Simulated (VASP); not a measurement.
# LiTi8O16 (a cell with a defect) in VASP: single point with PBE

Aim: the single point of LiTi8O16 (a cell with a defect) with PBE.

All numbers are computed with VASP 6.6.1; they aren't measurements. Logs are shortened: lines on timing, memory, paths and dates and some standing lists are left out, and cuts for length are marked.

## (1) The cell of the first run

The cell holds a defect, 25 atoms: a = 6.567 Å, b = 6.567 Å, c = 5.927 Å, α = 90.00°, β = 90.00°, γ = 90.00°.

## (2) Single point, PBE

The input, INCAR:

```
SYSTEM = LiTi8O16
PREC     = Accurate       ! precision mode
ENCUT    = 650            ! plane-wave cutoff, eV
EDIFF    = 1E-6           ! SCF threshold, eV
ISMEAR   = -1             ! smearing method
SIGMA    = 0.01           ! smearing width, eV
LREAL    = .False.        ! projectors in reciprocal space
LASPH    = .True.         ! aspherical terms in the spheres
NELM     = 120            ! most SCF steps
ALGO     = Normal         ! electronic algorithm
ISIF     = 2              ! what is computed and relaxed
LWAVE    = .False.        ! write WAVECAR
LCHARG   = .False.        ! write CHGCAR
GGA      = PE             ! functional
NBANDS   = 116            ! bands
NELECT   = 194.0        
GGA_COMPAT= .False.
```

The input, KPOINTS:

```
Automatic mesh
0
Gamma
  1 1 1
  0.25 0.25 0.25
```

The input, POSCAR:

```
LiTi8O16
1.0
    4.6435389800      4.6435389800      0.0000000000
   -4.6435389800      4.6435389800      0.0000000000
    0.0000000000      0.0000000000      5.9273749100
Ti O Li
8 16 1
Direct
    0.0188517853      0.5012261144      0.0053656130
    0.4819307019     -0.0060074870      0.0063663933
   -0.0158540717      0.0212960418      0.2335937951
    0.5164224981      0.4759453963      0.2358215941
   -0.0227179099      0.4811570463      0.5114220116
    0.5234440823      0.0148423434      0.5137456372
    0.0032863943     -0.0188626607      0.7407408957
    0.4968817985      0.5170384076      0.7422432471
    0.1975299451      0.4972326086      0.2542383471
    0.6944112053      0.0090871424      0.2476445344
    0.0039550653      0.1997214848     -0.0051144057
    0.4979211997      0.6936742674      0.0073099813
    0.0057161144      0.8082555172      0.0055923576
    0.4968328057      0.3029197140     -0.0066138890
    0.3038079375      0.0018813237      0.2544844932
    0.8078310565      0.4953377176      0.2465455656
    0.1947720271      0.5065170143      0.7453356785
    0.6987020059     -0.0034943176      0.7575596395
   -0.0032010068      0.1932592800      0.5050773817
    0.5026842695      0.6989839030      0.4972990649
   -0.0021328560      0.8034871713      0.4964023779
    0.5074451857      0.3077696787      0.5038537372
    0.3083807428     -0.0023938638      0.7452113401
    0.8033141352      0.5027946379      0.7555881091
    0.2504070721      0.7493590589      0.3751164780
```

Potentials or basis: VASP PAW PBE potentials, release 64 (Ti_sv, O, Li_sv).

Run with:

```
$ cat potpaw_PBE.64/Ti_sv/POTCAR potpaw_PBE.64/O/POTCAR potpaw_PBE.64/Li_sv/POTCAR > POTCAR
$ mpirun -np 1 vasp_std > vasp.out
```

OUTCAR:

```text
SYSTEM = LiTi8O16
   PREC = Accurate
   ENCUT = 650
   EDIFF = 1E-6
   ISMEAR = -1
   LREAL = .False.
   LASPH = .True.
   NELM = 120
   ISIF = 2
   GGA = PE
   NELECT = 194.0

 ion  position               nearest neighbor table
   1  0.019  0.501  0.005-   9 1.89  17 1.93  11 1.98  16 1.99  13 2.02  24 2.05
   2  0.482  0.994  0.006-  15 1.88  23 1.92  12 1.97  10 2.00  14 2.03  18 2.05
   3  0.984  0.021  0.234-  11 1.84  10 1.91  13 1.95  19 1.97  15 2.11  21 2.12  25 2.64
   4  0.516  0.476  0.236-  14 1.84  16 1.92  22 1.94  12 1.97   9 2.10  20 2.13  25 2.64
   5  0.977  0.481  0.511-  24 1.85  19 1.90  16 1.93  17 2.00   9 2.10  21 2.12  25 2.64
   6  0.523  0.015  0.514-  18 1.85  22 1.93  10 1.94  23 1.97  20 2.08  15 2.11  25 2.63
   7  0.003  0.981  0.741-  21 1.86  13 1.94  19 1.97  18 2.01  23 2.01  11 2.08
   8  0.497  0.517  0.742-  20 1.88  12 1.95  22 1.97  17 1.99  24 2.02  14 2.05
   9  0.198  0.497  0.254-  25 1.84   1 1.89   4 2.10   5 2.10
  10  0.694  0.009  0.248-   3 1.91   6 1.94   2 2.00
  11  0.004  0.200  0.995-   3 1.84   1 1.98   7 2.08
  12  0.498  0.694  0.007-   8 1.95   4 1.97   2 1.97
  13  0.006  0.808  0.006-   7 1.94   3 1.95   1 2.02
  14  0.497  0.303  0.993-   4 1.84   2 2.03   8 2.05
  15  0.304  0.002  0.254-  25 1.84   2 1.88   3 2.11   6 2.11
  16  0.808  0.495  0.247-   4 1.92   5 1.93   1 1.99
  17  0.195  0.507  0.745-   1 1.93   8 1.99   5 2.00
  18  0.699  0.997  0.758-   6 1.85   7 2.01   2 2.05
  19  0.997  0.193  0.505-   5 1.90   3 1.97   7 1.97
  20  0.503  0.699  0.497-  25 1.84   8 1.88   6 2.08   4 2.13
  21  0.998  0.803  0.496-  25 1.84   7 1.86   3 2.12   5 2.12
  22  0.507  0.308  0.504-   6 1.93   4 1.94   8 1.97
  23  0.308  0.998  0.745-   2 1.92   6 1.97   7 2.01
  24  0.803  0.503  0.756-   5 1.85   8 2.02   1 2.05
  25  0.250  0.749  0.375-   9 1.84  20 1.84  15 1.84  21 1.84   6 2.63   3 2.64   4 2.64   5 2.64

  LATTYP: Found a simple tetragonal cell.
 ALAT       =     6.5669558029
 C/A-ratio  =     0.9026061828

  Lattice vectors:

 A1 = (   4.6435389800,   4.6435389800,   0.0000000000)
 A2 = (  -4.6435389800,   4.6435389800,   0.0000000000)
 A3 = (   0.0000000000,   0.0000000000,   5.9273749100)

Analysis of symmetry for initial positions (statically):
=====================================================================
 Subroutine PRICEL returns:
 Original cell was already a primitive cell.

 Routine SETGRP: Setting up the symmetry group for a
 simple tetragonal supercell.

 Subroutine GETGRP returns: Found  1 space group operations
 (whereof  1 operations were pure point group operations)
 out of a pool of 16 trial point group operations.

[... 146 lines left out ...]
   ISYM   =      2    0-nonsym 1-usesym 2-fastsym
   POTIM  = 0.5000    time-step for ionic-motion
   TEBEG  =    0.0;   TEEND  =   0.0 temperature during run
   PSTRESS=    0.0 pullay stress
   NELECT =     194.0000    total number of electrons
   NUPDOWN=      -1.0000    fix difference up-down
   EMIN   =  10.00;   EMAX   =-10.00  energy-range for DOS
   EFERMI =   0.00;   METHOD = LEGACY
   ISMEAR =    -1;   SIGMA  =   0.01  broadening in eV -4-tet -1-fermi 0-gaus
   EFERMI_NEDOS =   21; number of points for ismear=-14 and -15
   IALGO  =     38    algorithm
   IMIX   =      4    mixing-type and parameters
     AMIX     =   0.40;   BMIX     =  1.00
     AMIX_MAG =   1.60;   BMIX_MAG =  1.00
  volume/ion in A,a.u.               =      10.22        69.00
  Fermi-wavevector in a.u.,A,eV,Ry     =   1.493294  2.821916 30.339983  2.229926
  Thomas-Fermi vector in A             =   2.605713
   LORBIT       =      0    0 simple, 1 ext, 2 COOP (PROOUT), +10 PAW based schemes
   GGA     = PE    functional components
   LHFCALC =     F    Hartree Fock is set to
   AEXX    =    0.0000 exact exchange contribution
   IVDW    =     0    specifies the selected vdW correction
   LEPSILON=     F    determine dielectric tensor
   LRPA    =     F    only Hartree local field effects (RPA)
 non-spin polarized calculation
  energy-cutoff  :      650.00
  volume of cell :      255.62
 maximum number of plane-waves:      9626
 NGX is ok and might be reduce to    54

 number of electron     193.9999984 magnetization

 Free energy of the ion-electron system (eV)
  ---------------------------------------------------
  ext. energy  EPLUGINS =         0.00000000
  ---------------------------------------------------
  free energy    TOTEN  =      -224.88359019 eV

  energy without entropy =     -224.88359019  energy(sigma->0) =     -224.88359019

 E-fermi :   4.7974     XC(G=0): -11.3446

 val. band max:        4.4035626813   @ k =  -0.2500  -0.2500   0.2500
 cond. band min:       6.9471539599   @ k =   0.2500  -0.2500   0.2500
 fundamental gap:      2.5435912786
 Fermi energy:         4.7973854699

 k-point     1 :       0.2500    0.2500    0.2500
  band No.  band energies     occupation
      1     -52.0978      2.00000
      2     -52.0911      2.00000
      3     -52.0837      2.00000
      4     -52.0776      2.00000
      5     -52.0197      2.00000
      6     -52.0006      2.00000
[... 437 lines left out ...]
    108       7.6983      0.00000
    109       7.7356      0.00000
 [bands above 109 left out]

------------------------ aborting loop because EDIFF is reached ----------------------------------------

  FORCE on cell =-STRESS in cart. coord.  units (eV):
  Direction    XX          YY          ZZ          XY          YZ          ZX
  --------------------------------------------------------------------------------------
  -------------------------------------------------------------------------------------
  Total       -3.3652046     -3.4566422     -4.2479918     -0.3014728     -0.1165031     -0.0845302
  in kB      -21.0926655    -21.6657850    -26.6258615     -1.8895923     -0.7302260     -0.5298242
  external PRESSURE =     -23.1281040 kB  Pullay stress =       0.0000000 kB

 VOLUME and BASIS-vectors are now :
 -----------------------------------------------------------------------------
  energy-cutoff  :      650.00
  volume of cell :      255.62
      direct lattice vectors                 reciprocal lattice vectors
     4.643538980  4.643538980  0.000000000     0.107676495  0.107676495  0.000000000
    -4.643538980  4.643538980  0.000000000    -0.107676495  0.107676495  0.000000000
     0.000000000  0.000000000  5.927374910     0.000000000  0.000000000  0.168708748

 POSITION                                       TOTAL-FORCE (eV/Angst)
 -----------------------------------------------------------------------------------
     -2.23992      2.41500      0.03180        -0.058026      0.027588     -0.003779
     -2.37778      6.85351      0.03774         0.000837      0.085818      0.062455
      4.47103      4.66881      1.38460         0.029684      0.010185      0.141730
      0.18796      4.60810      1.39780        -0.060702      0.032281      0.016369
      2.30378      6.77232      3.03139        -0.009756      0.116694      0.034861
      2.36171      2.49955      3.04516        -0.018547      0.015087     -0.028467
[... 17 lines left out ...]
      1.39547      6.06497      4.47865        -0.039615      0.003970      0.077419
     -2.31690      4.64245      2.22346        -0.009713     -0.008152      0.005449
 -----------------------------------------------------------------------------------
    total drift:                                0.000196      0.000769      0.000493

  FREE ENERGIE OF THE ION-ELECTRON SYSTEM (eV)
  ---------------------------------------------------
  free  energy   TOTEN  =      -224.8835901940 eV

  energy  without entropy=     -224.8835901940  energy(sigma->0) =     -224.88359019
```

OSZICAR:

```text
N       E                     dE             d eps       ncg     rms          rms(c)
DAV:   1     0.356971403974E+04    0.35697E+04   -0.10733E+05   928   0.233E+03
DAV:   2     0.552161690092E+03   -0.30176E+04   -0.28956E+04   928   0.707E+02
DAV:   3    -0.209945453259E+03   -0.76211E+03   -0.73048E+03  1168   0.289E+02
DAV:   4    -0.288267485384E+03   -0.78322E+02   -0.78051E+02  1296   0.990E+01
DAV:   5    -0.294894392956E+03   -0.66269E+01   -0.66234E+01  1512   0.240E+01    0.623E+01
DAV:   6    -0.226421844008E+03    0.68473E+02   -0.44295E+02  1256   0.103E+02    0.244E+01
DAV:   7    -0.225540633105E+03    0.88121E+00   -0.71141E+01  1344   0.330E+01    0.147E+01
DAV:   8    -0.225164908542E+03    0.37572E+00   -0.13019E+01  1292   0.174E+01    0.679E+00
DAV:   9    -0.224863701457E+03    0.30121E+00   -0.46017E+00  1328   0.100E+01    0.250E+00
DAV:  10    -0.224871725455E+03   -0.80240E-02   -0.37998E-01  1368   0.326E+00    0.816E-01
DAV:  11    -0.224887297548E+03   -0.15572E-01   -0.93170E-02  1288   0.142E+00    0.562E-01
DAV:  12    -0.224883453523E+03    0.38440E-02   -0.25687E-02  1344   0.788E-01    0.179E-01
DAV:  13    -0.224883935776E+03   -0.48225E-03   -0.51509E-03  1368   0.393E-01    0.146E-01
DAV:  14    -0.224883609810E+03    0.32597E-03   -0.23431E-03  1320   0.180E-01    0.515E-02
DAV:  15    -0.224883590525E+03    0.19285E-04   -0.35552E-04  1400   0.869E-02    0.249E-02
DAV:  16    -0.224883590507E+03    0.17480E-07   -0.67213E-05  1344   0.363E-02    0.135E-02
DAV:  17    -0.224883589576E+03    0.93092E-06   -0.17728E-05  1280   0.211E-02    0.617E-03
DAV:  18    -0.224883590194E+03   -0.61763E-06   -0.60571E-06   952   0.110E-02
   1 F= -.22488359E+03 E0= -.22488359E+03  d E =0.000000E+00
```

stdout:

```text
POSCAR found type information on POSCAR TiO Li
 POSCAR found :  3 types and      25 ions
 scaLAPACK will be used
 -----------------------------------------------------------------------------
|                                                                             |
|                                                                             |
|     You have a (more or less) 'large supercell' and for larger cells it     |
|     might be more efficient to use real-space projection operators.         |
|     Therefore, try LREAL= Auto in the INCAR file.                           |
|     Mind: For very accurate calculation, you might also keep the            |
|     reciprocal projection scheme (i.e. LREAL=.FALSE.).                      |
|                                                                             |
 -----------------------------------------------------------------------------

 LDA part: xc-table for (Slater+PW92), standard interpolation
 POSCAR, INCAR and KPOINTS ok, starting setup
 FFT: planning ... GRIDC
 FFT: planning ... GRID_SOFT
 FFT: planning ... GRID
 WAVECAR not read
 entering main loop
 the old and the new charge density differ
 old charge density:   195.00000 new  194.00000
    0.623E+01
```

Wall time 6.1 min (1 thread of Intel Xeon 8481C, shared host); peak memory 0.45 GiB.

Results:

* Free energy: -224.8836 eV
* Largest force: 0.145 eV/Å

Forces on the atoms (eV/Å):
```
Ti  -0.058  0.028 -0.004
Ti   0.001  0.086  0.062
Ti   0.030  0.010  0.142
Ti  -0.061  0.032  0.016
Ti  -0.010  0.117  0.035
Ti  -0.019  0.015 -0.028
Ti  -0.034  0.040  0.062
Ti   0.027  0.021  0.052
O    0.034  0.041  0.007
O    0.017 -0.050 -0.056
O    0.022  0.005 -0.106
O   -0.031 -0.015 -0.058
O    0.020 -0.049  0.021
O    0.066 -0.037 -0.023
O   -0.041  0.030  0.016
O   -0.009 -0.053 -0.007
O    0.001 -0.047 -0.058
O    0.018  0.052 -0.021
O   -0.005 -0.054 -0.072
O    0.045  0.022 -0.030
O    0.057 -0.045 -0.061
O    0.011 -0.043  0.038
O   -0.032 -0.103 -0.010
O   -0.040  0.004  0.077
Li  -0.010 -0.008  0.005
```

Caveat: the cell carries a net charge on a neutralising background, which shifts energy and pressure; the cell is charged against a uniform background, so pressure and absolute levels hang on convention.
